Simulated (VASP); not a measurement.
The system is Be6S.

```xyz
7
Lattice="3.8067 0.0348 -0.0043 -1.8732 3.3939 0.0193 -0.0064 0.0295 6.0307" Properties=species:S:1:pos:R:3 pbc="T T T"
Be    0.0524    0.1224    4.0097
Be    1.3182    2.1591    1.7493
Be   -0.7943    1.1808    1.7849
Be   -0.4397    3.3721    1.9322
Be    1.7333    1.0686    3.4702
Be    0.0527    2.4173    3.5062
S    -1.8198    3.4062    0.2609
```

* Program: VASP 6.6.1
* Task: relaxation of cell and atoms
* Functional: PBE
* Potentials or basis: VASP PAW PBE potentials, release 64 (Be, S)
* Cutoff: 600 eV
* k mesh: 6 × 6 × 4
* Occupations: gaussian, width 0.2 eV
* Spin: no spin polarisation

At the start: pressure 3.1 GPa; volume 11.19 Å³/atom.

How do energy, volume and symmetry change on relaxing?

Over 18 steps the energy falls by 113.7 meV/atom and the volume is 11.25 Å³/atom (+0.5 %); space group P1 (No. 1, to 0.1 Å) before, P31m (No. 157, to 0.1 Å).

Step by step:
```csv
step,energy change (eV),largest force (eV/Å),pressure (GPa),volume (Å³)
1,0.0000,2.4369,3.07,78.31
2,-0.6795,0.8422,-1.24,80.73
3,-0.7062,0.5829,-1.76,81.36
4,-0.7722,0.2617,-0.88,79.98
5,-0.7827,0.1499,-0.24,79.20
6,-0.7893,0.1075,0.09,78.84
7,-0.7907,0.1031,0.33,78.60
8,-0.7926,0.0615,-0.08,78.84
9,-0.7927,0.0709,-0.20,78.91
10,-0.7937,0.0399,-0.06,78.81
11,-0.7938,0.0571,0.01,78.76
12,-0.7944,0.0282,0.03,78.72
13,-0.7946,0.0442,0.06,78.68
14,-0.7951,0.0353,0.02,78.73
15,-0.7954,0.0430,-0.05,78.81
16,-0.7958,0.0261,-0.04,78.80
17,-0.7959,0.0304,-0.04,78.78
18,-0.7961,0.0178,0.04,78.73
```

Final structure:
```
Be S
1.0
     3.93015   -0.00766   -0.00455
    -1.97313    3.40235    0.00311
    -0.00449    0.00042    5.89444
Be S
6 1
Direct
  0.00176 0.00105 0.65886
  0.63234 0.63227 0.29100
  0.99756 0.36140 0.29744
  0.36181 0.99711 0.29585
  0.66726 0.33573 0.58524
  0.33677 0.66764 0.58535
  0.00250 0.00482 0.04626
```

Cost: the PBE cell relaxation behind this (7 atoms in its input) took 7.8 min of wall time on one MPI rank of Intel Xeon 6975P-C (Granite Rapids). Launch command: `mpirun -np 1 vasp_std > vasp.out`. The host was shared, so the time is rough.
